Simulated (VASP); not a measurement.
# Os (P6_3/mmc) in VASP: single point with LDA

Aim: the single point of Os with LDA.

All numbers are computed with VASP 6.6.1; they aren't measurements. Logs are shortened: lines on timing, memory, paths and dates and some standing lists are left out, and cuts for length are marked.

## Step 1: The cell of the first run

It takes space group P6_3/mmc (No. 194, hexagonal). Conventional cell: a = 2.697 Å, b = 2.697 Å, c = 4.262 Å, α = 90.00°, β = 90.00°, γ = 120.00°. Within 3.5 Å of Os (site symmetry -6m2) lie 12 Os at 2.64 to 2.70 Å.

## Step 2: Single point, LDA

INCAR reads:

```
SYSTEM = Os
PREC = Accurate
ENCUT = 600
EDIFF = 1E-6
ISMEAR = -1
SIGMA = 0.1
LREAL = .False.
LASPH = .True.
NELM = 120
ALGO = Normal
ISIF = 2
LWAVE = .False.
LCHARG = .True.
LELF = .True.
LVHAR = .True.
NBANDS = 15
GGA_COMPAT = .False.
```

KPOINTS reads:

```
Automatic mesh
0
Gamma
  16 16 9
  0 0 0
```

POSCAR reads:

```
Os
1.0
    2.6968559763      0.0000000000      0.0000000000
   -1.3484279882      2.3355457858      0.0000000000
    0.0000000000      0.0000000000      4.2619050444
Os
2
Direct
    0.3333333333      0.6666666667      0.2500000000
    0.6666666667      0.3333333333      0.7500000000
```

Potentials or basis: VASP PAW LDA potentials, release 64 (Os).

On the command line:

```sh
cat potpaw_LDA.64/Os/POTCAR > POTCAR
mpirun -np 1 vasp_std > vasp.out
```

OUTCAR:

```text
SYSTEM = Os
   PREC = Accurate
   ENCUT = 600
   EDIFF = 1E-6
   ISMEAR = -1
   LREAL = .False.
   LASPH = .True.
   NELM = 120
   ISIF = 2

 ion  position               nearest neighbor table
   1  0.333  0.667  0.250-   2 2.64   2 2.64   2 2.64   2 2.64   2 2.64   2 2.64
   2  0.667  0.333  0.750-   1 2.64   1 2.64   1 2.64   1 2.64   1 2.64   1 2.64

  LATTYP: Found a hexagonal cell.
 ALAT       =     2.6968559763
 C/A-ratio  =     1.5803235626

  Lattice vectors:

 A1 = (   2.6968559763,   0.0000000000,   0.0000000000)
 A2 = (  -1.3484279882,   2.3355457858,   0.0000000000)
 A3 = (   0.0000000000,   0.0000000000,   4.2619050444)

Analysis of symmetry for initial positions (statically):
=====================================================================
 Subroutine PRICEL returns:
 Original cell was already a primitive cell.

 Routine SETGRP: Setting up the symmetry group for a
 hexagonal supercell.

 Subroutine GETGRP returns: Found 24 space group operations
 (whereof 12 operations were pure point group operations)
 out of a pool of 24 trial point group operations.

The static configuration has the point symmetry D_3d.
 The point group associated with its full space group is D_6h.

Analysis of symmetry for dynamics (positions and initial velocities):
=====================================================================
 Subroutine PRICEL returns:
 Original cell was already a primitive cell.

 Routine SETGRP: Setting up the symmetry group for a
 hexagonal supercell.

 Subroutine GETGRP returns: Found 24 space group operations
 (whereof 12 operations were pure point group operations)
 out of a pool of 24 trial point group operations.

The dynamic configuration has the point symmetry D_3d.
 The point group associated with its full space group is D_6h.

 Subroutine INISYM returns: Found 24 space group operations
 (whereof 12 operations are pure point group operations),
 and found     1 'primitive' translations

----------------------------------------------------------------------------------------

                                     Primitive cell

  volume of cell :      26.8442

  direct lattice vectors                    reciprocal lattice vectors
     2.696855976  0.000000000  0.000000000     0.370802152  0.214082722  0.000000000
    -1.348427988  2.335545786  0.000000000     0.000000000  0.428165445  0.000000000
     0.000000000  0.000000000  4.261905044     0.000000000  0.000000000  0.234636856

[... 87 lines left out ...]
   IBRION =     -1    ionic relax: 0-MD 1-quasi-New 2-CG
   NFREE  =      0    steps in history (QN), initial steepest desc. (CG)
   ISIF   =      2    stress and relaxation
   ISYM   =      2    0-nonsym 1-usesym 2-fastsym
   POTIM  = 0.5000    time-step for ionic-motion
   TEBEG  =    0.0;   TEEND  =   0.0 temperature during run
   PSTRESS=    0.0 pullay stress
   NELECT =      16.0000    total number of electrons
   NUPDOWN=      -1.0000    fix difference up-down
   EMIN   =  10.00;   EMAX   =-10.00  energy-range for DOS
   EFERMI =   0.00;   METHOD = LEGACY
   ISMEAR =    -1;   SIGMA  =   0.10  broadening in eV -4-tet -1-fermi 0-gaus
   EFERMI_NEDOS =   21; number of points for ismear=-14 and -15
   IALGO  =     38    algorithm
   IMIX   =      4    mixing-type and parameters
     AMIX     =   0.40;   BMIX     =  1.00
     AMIX_MAG =   1.60;   BMIX_MAG =  1.00
  volume/ion in A,a.u.               =      13.42        90.58
  Fermi-wavevector in a.u.,A,eV,Ry     =   1.377732  2.603537 25.825850  1.898146
  Thomas-Fermi vector in A             =   2.502859
   LORBIT       =      0    0 simple, 1 ext, 2 COOP (PROOUT), +10 PAW based schemes
   GGA     = CA    functional components
   LHFCALC =     F    Hartree Fock is set to
   AEXX    =    0.0000 exact exchange contribution
   IVDW    =     0    specifies the selected vdW correction
   LEPSILON=     F    determine dielectric tensor
   LRPA    =     F    only Hartree local field effects (RPA)
 non-spin polarized calculation
  energy-cutoff  :      600.00
  volume of cell :       26.84
 maximum number of plane-waves:       929
 NGX is ok and might be reduce to    24

 number of electron      16.0000000 magnetization

 Free energy of the ion-electron system (eV)
  ---------------------------------------------------
  ext. energy  EPLUGINS =         0.00000000
  ---------------------------------------------------
  free energy    TOTEN  =       -25.31259543 eV

  energy without entropy =      -25.27897573  energy(sigma->0) =      -25.29578558

 E-fermi :  10.0662     XC(G=0): -14.4136

 val. band max:       10.0584070741   @ k =   0.3750   0.1250   0.3333
 cond. band min:      10.1091673226   @ k =   0.3125  -0.0000   0.1111
 fundamental gap:      0.0507602484
 Fermi energy:        10.0661768658

 k-point     1 :       0.0000    0.0000    0.0000
  band No.  band energies     occupation
      1      -1.2011      2.00000
      2       1.8740      2.00000
      3       6.7770      2.00000
      4       6.7770      2.00000
      5       7.0427      2.00000
      6       7.6751      2.00000
      7       7.6751      2.00000
      8       8.3758      2.00000
      9       8.3758      2.00000
     10      10.1968      0.42611
     11      11.8279      0.00000
     12      11.8279      0.00000
     13      19.6203      0.00000
     14      24.1377      0.00000
[... 401 lines left out ...]
      2       3.8157      2.00000
      3       3.9245      2.00000
      4       4.8086      2.00000
      5       6.1337      2.00000
      6       7.3984      2.00000
      7       7.6108      2.00000
      8       9.8842      1.72106
      9      11.6365      0.00000
     10      12.4747      0.00000
     11      13.0218      0.00000
     12      19.1258      0.00000
     13      20.6471      0.00000
     14      21.5460      0.00000
     15      21.8985      0.00000

 [... further k-points ...]
[... 5 lines left out ...]
  --------------------------------------------------------------------------------------
  -------------------------------------------------------------------------------------
  Total        1.8629383      1.8629383      1.8451900     -0.0000000     -0.0000000      0.0000000
  in kB      111.1883148    111.1883148    110.1290173     -0.0000000     -0.0000000      0.0000000
  external PRESSURE =     110.8352157 kB  Pullay stress =       0.0000000 kB

 VOLUME and BASIS-vectors are now :
 -----------------------------------------------------------------------------
  energy-cutoff  :      600.00
  volume of cell :       26.84
      direct lattice vectors                 reciprocal lattice vectors
     2.696855976  0.000000000  0.000000000     0.370802152  0.214082722  0.000000000
    -1.348427988  2.335545786  0.000000000     0.000000000  0.428165445  0.000000000
     0.000000000  0.000000000  4.261905044     0.000000000  0.000000000  0.234636856

 POSITION                                       TOTAL-FORCE (eV/Angst)
 -----------------------------------------------------------------------------------
     -0.00000      1.55703      1.06548        -0.000000      0.000000      0.000000
      1.34843      0.77852      3.19643         0.000000      0.000000      0.000000
 -----------------------------------------------------------------------------------
    total drift:                               -0.000000      0.000000     -0.000000

  FREE ENERGIE OF THE ION-ELECTRON SYSTEM (eV)
  ---------------------------------------------------
  free  energy   TOTEN  =       -25.3125954346 eV

  energy  without entropy=      -25.2789757334  energy(sigma->0) =      -25.29578558
```

stdout:

```text
POSCAR found type information on POSCAR Os
 POSCAR found :  1 types and       2 ions
 scaLAPACK will be used
 LDA part: xc-table for (Slater(with rela. corr.)+CA(PZ))
 , standard interpolation
 POSCAR, INCAR and KPOINTS ok, starting setup
 FFT: planning ... GRIDC
 FFT: planning ... GRID_SOFT
 FFT: planning ... GRID
 WAVECAR not read
 entering main loop
```

Run time: 43 s. Hardware: 1 thread of Intel Xeon (Emerald Rapids), shared host; peak memory 0.19 GiB.

Results:

```yaml
Free_energy: -25.3126 eV
Pressure: 11.1 GPa
Band_gap_on_the_k_mesh: zero (bands 8 and 9 overlap by 4.11 eV)
```

Levels at points of the mesh, in eV from the Fermi level:
```
           k point  band 5  band 6  band 7  band 8  band 9  band 10  band 11  band 12
(0.00, 0.00, 0.00)   -3.02   -2.39   -2.39   -1.69   -1.69     0.13     1.76     1.76
(0.50, 0.00, 0.00)   -2.97   -2.72   -2.01    2.15    2.76     2.89     4.70     6.05
```

Caveat: the cell stands under pressure; spin-orbit coupling is left out, which moves the levels of the heavy elements.

The gap in the log of VASP goes by the Fermi energy; the results here count the filled bands.